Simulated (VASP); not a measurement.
A run of VASP 6.6.1:

File INCAR:

```
SYSTEM = P
  PREC = Accurate
  ENCUT = 500
  EDIFF = 1E-7
  ISMEAR = 0
  SIGMA = 0.1
  LREAL = .False.
  LASPH = .True.
  NELM = 120
  ALGO = Normal
  ISIF = 3
  LWAVE = .False.
  LCHARG = .False.
  GGA = PS
  IVDW = 12
  IBRION = 2
  NSW = 70
  EDIFFG = -0.004
  PSTRESS = 9.999999999999999e-06
  GGA_COMPAT = .False.
  NELMIN = 4
```

File KPOINTS:

```
Automatic mesh
0
Gamma
  20 20 20
  0 0 0
```

File POSCAR:

```
P
1.0
    2.2215813501      0.0000000000      0.0000000000
    0.0000000000      2.2215813501      0.0000000000
    0.0000000000      0.0000000000      2.2215813501
P
1
Direct
    0.0000000000      0.0000000000      0.0000000000
```

Potentials or basis: VASP PAW PBE potentials, release 64 (P).

Launch:

```bash
$ cat potpaw_PBE.64/P/POTCAR > POTCAR
$ mpirun -np 1 vasp_std > vasp.out
```

Hardware: 1 thread of Intel(R) Xeon(R) Processor (Emerald Rapids), with other jobs on the host.

How long does it take, and how much memory?

Wall time 54 s on 1 thread of Intel(R) Xeon(R) Processor (Emerald Rapids) (shared host), peak memory 0.13 GiB. Counts: scf iterations 99, k points 286, ion steps 20.
